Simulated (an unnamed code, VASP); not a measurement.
# Two plane-wave programs on TiO2

```
Ti O
1.0
     5.41037    0.00000   -0.06829
     0.00000    5.37256    0.00000
    -2.76486    0.00000    4.99506
Ti O
4 8
Direct
  0.50000 0.37833 0.25000
  0.50000 0.62167 0.75000
  0.00000 0.87833 0.25000
  0.00000 0.12167 0.75000
  0.20240 0.87061 0.65770
  0.79760 0.12939 0.34230
  0.79760 0.87061 0.84230
  0.20240 0.12939 0.15770
  0.70240 0.37061 0.65770
  0.29760 0.62939 0.34230
  0.29760 0.37061 0.84230
  0.70240 0.62939 0.15770
```

Change from the starting cell: strain along c alone, the other axes held, atoms relaxed: +3.0 %.

Alike in both runs: functional PBE; k mesh 6 × 6 × 6; occupations gaussian, width 0.02 eV; no spin polarisation.

The unnamed code relaxed the structure, and its values are those at the end. VASP's run is a single point on that final structure, the one shown.

```csv
,VASP,unnamed code
version,VASP 6.6.1,unnamed code
potentials or method,"VASP PAW PBE potentials, release 64 (Ti_sv, O)","scalar-relativistic, plane waves, PAW"
plane-wave cutoff (eV),600,420
valence electrons in the cell,96,96
```

|  | VASP | unnamed code | unnamed code less VASP |
| --- | --- | --- | --- |
| gap on the k mesh at the Fermi level (eV) | 2.14 | 2.16 | +0.021 |
| least direct gap on the mesh (eV) | 2.20 | 2.22 | +0.021 |
| pressure (GPa) | -4.4 | -4.8 | -0.43 |
| rms of the force components (eV/Å) | 0.009 | 0.005 | -0.0046 |

The unnamed code's warnings: stress scf threshold loose.

Time and hardware:

- unnamed code: 110 s of wall time on 1 thread of an AMD EPYC 7R43 (Zen 3), started by `dft run input.yaml --threads 1 --pin off --max-ram 2560MiB --backend cpu --events-out ev --progress --plain --runs-dir out`.

Each time is that of a single run on a shared host, so it is rough. The unnamed code's time covers its whole relaxation, of 4 steps. The unnamed code was a development build.
